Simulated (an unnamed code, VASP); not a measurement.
## Two plane-wave programs on BaMo3

```
CELL_PARAMETERS angstrom
7.74869 0.00000 0.00000
-3.87435 6.71056 0.00000
0.00000 0.00000 4.30293
ATOMIC_POSITIONS crystal
Ba 0.33333 0.66667 0.25000
Ba 0.66667 0.33333 0.75000
Mo 0.88771 0.77542 0.25000
Mo 0.11229 0.88771 0.75000
Mo 0.22458 0.11229 0.25000
Mo 0.11229 0.22458 0.75000
Mo 0.88771 0.11229 0.25000
Mo 0.77542 0.88771 0.75000
```

Alike in both runs: task single point; functional PBE; k mesh 6 × 6 × 10; occupations tetrahedron; no spin polarisation.

```csv
,VASP,unnamed code
version,VASP 6.6.1,unnamed code
potentials or method,"VASP PAW PBE potentials, release 64 (Ba_sv, Mo_sv)","scalar-relativistic, plane waves, PAW"
plane-wave cutoff (eV),520,420
valence electrons in the cell,104,104
```

The unnamed code gave:

```
gap on the k mesh at the Fermi level (eV)                     : none
pressure (GPa)                                                : 0.0
traceless stress, the component that is largest in VASP (GPa) : -0.06
rms of the force components (eV/Å)                            : 0.011
```

Q: Which values does VASP return?

A: gap on the k mesh at the Fermi level (eV): none; pressure (GPa): 0.3; traceless stress, the component that is largest in VASP (GPa): -0.05; rms of the force components (eV/Å): 0.004.

Atom by atom the forces differ by 0.015 eV/Å (rms over components). A gap of «none» marks a metal or a gap that the smearing closes. The unnamed code's warnings: band table not solved further, tetrahedron derivatives may miss energy slope.

Spin-orbit coupling is off throughout.

Time and hardware:

|  | VASP | unnamed code |
| --- | --- | --- |
| wall time | not given | 16 s |
| run on | 1 core | 1 thread |
| processor | Intel Xeon Platinum 8259CL (Skylake/Cascade Lake) | Intel Xeon 6975P-C (Granite Rapids) |
| launch command | `mpirun -np 1 vasp_std > vasp.out` | `dft run input.yaml --threads 1 --pin off --max-ram 2560MiB --backend cpu --events-out ev --progress --plain --runs-dir out` |

Each run was timed once on a host shared with other jobs, which can slow it. A run may also have computed things that aren't shown. The unnamed code was a development build.
